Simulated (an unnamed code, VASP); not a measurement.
**Two plane-wave programs on BeAs3**

```xyz
8
Lattice="8.1166 0.0000 0.0000 -4.0583 7.0292 0.0000 0.0000 0.0000 3.6263" Properties=species:S:1:pos:R:3 pbc="T T T"
Be    0.0000    4.6861    0.9066
Be    4.0583    2.3431    2.7198
As    4.0583    3.8032    0.9066
As   -1.2645    5.4162    2.7198
As    2.7938    1.6130    0.9066
As    0.0000    3.2260    2.7198
As    5.3228    1.6130    0.9066
As    1.2645    5.4162    2.7198
```

Alike in both runs: functional PBE; k mesh 3 × 3 × 6; occupations gaussian, width 0.1 eV; no spin polarisation.

The unnamed code relaxed the structure, and its values are those at the end. VASP's run is a single point on that final structure, the one shown.

|  | VASP | unnamed code |
| --- | --- | --- |
| version | VASP 6.6.1 | unnamed code |
| potentials or method | VASP PAW PBE potentials, release 64 (Be, As_d) | scalar-relativistic, plane waves, PAW |
| plane-wave cutoff (eV) | 510 | 420 |
| valence electrons in the cell | 94 | 94 |

|  | VASP | unnamed code | unnamed code less VASP |
| --- | --- | --- | --- |
| gap on the k mesh at the Fermi level (eV) | none | none | - |
| pressure (GPa) | 0.0 | -0.1 | -0.06 |
| rms of the force components (eV/Å) | 0.016 | 0.005 | -0.0106 |

A gap of «none» marks a metal or a gap that the smearing closes.

Run times:

- unnamed code: 37 s of wall time on 1 thread of an Arm Neoverse V2, started by `dft run input.yaml --threads 1 --pin off --max-ram 2560MiB --backend cpu --events-out ev --progress --plain --runs-dir out`.

Each time is that of a single run on a shared host, so it is rough. The unnamed code's time covers its whole relaxation, of 4 steps. The unnamed code was a development build. These times show the scale of the cost.
